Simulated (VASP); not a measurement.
Wanted: the native input for a VASP 6.6.1 run.

- Task: single point
- Functional: PBE
- Dispersion: D3(BJ)
- Potentials or basis: VASP PAW PBE potentials, release 64 (Ga_d, P, Si, Ge_d)
- Cutoff: 410 eV
- k mesh: 9 × 9 × 1
- Occupations: gaussian, width 0.1 eV
- Spin: no spin polarisation
- Dipole correction: yes
- Further INCAR settings: ALGO = Normal; EDIFF = 1e-06; NBANDS = 26; NELMDL = -8

The structure of GaSiGeP lies in POSCAR:

```
GaSiGeP
1.0
    3.9009298307      0.0000000000      0.0000000000
   -1.9504649153      3.3783043318      0.0000000000
    0.0000000000      0.0000000000     18.4848148532
Ga P Si Ge
1 1 1 1
Direct
    0.3333333333      0.6666666667      0.2649096283
    0.6666666667      0.3333333333      0.2434430659
    0.0000000000      1.0000000000      0.5509827896
    0.3333333333      0.6666666667      0.5191723860
```

These files were run (other wordings do the same):

INCAR

```
SYSTEM = GaSiGeP
ALGO = Normal
DIPOL = 0.5 0.5 0.395
EDIFF = 1E-6
ENCUT = 410
GGA = PE
GGA_COMPAT = .FALSE.
IDIPOL = 3
ISIF = 2
ISMEAR = 0
IVDW = 12
LASPH = .TRUE.
LCHARG = .FALSE.
LDIPOL = .TRUE.
LREAL = .FALSE.
LWAVE = .FALSE.
NBANDS = 26
NELM = 120
NELMDL = -8
PREC = Accurate
SIGMA = 0.1
```

KPOINTS

```
k-points
0
G
  9 9 1
  0 0 0
```

Potentials or basis: VASP PAW PBE potentials, release 64 (Ga_d, P, Si, Ge_d).

Run with:

```sh
$ cat potpaw_PBE.64/Ga_d/POTCAR potpaw_PBE.64/P/POTCAR potpaw_PBE.64/Si/POTCAR potpaw_PBE.64/Ge_d/POTCAR > POTCAR
$ mpirun -np 1 vasp_std > vasp.out
```

It gave:

| Item | Value |
| --- | --- |
| Largest force | 0.094 eV/Å |
| Band gap on the k mesh | 0.04 eV |
| Dispersion energy per atom | -0.176 eV |

Caveat: semilocal functionals underestimate gaps, and a narrow one can read as zero.

Run time: 57 s on 1 thread of Intel Xeon 8481C, on a shared host, peak memory 0.35 GiB.
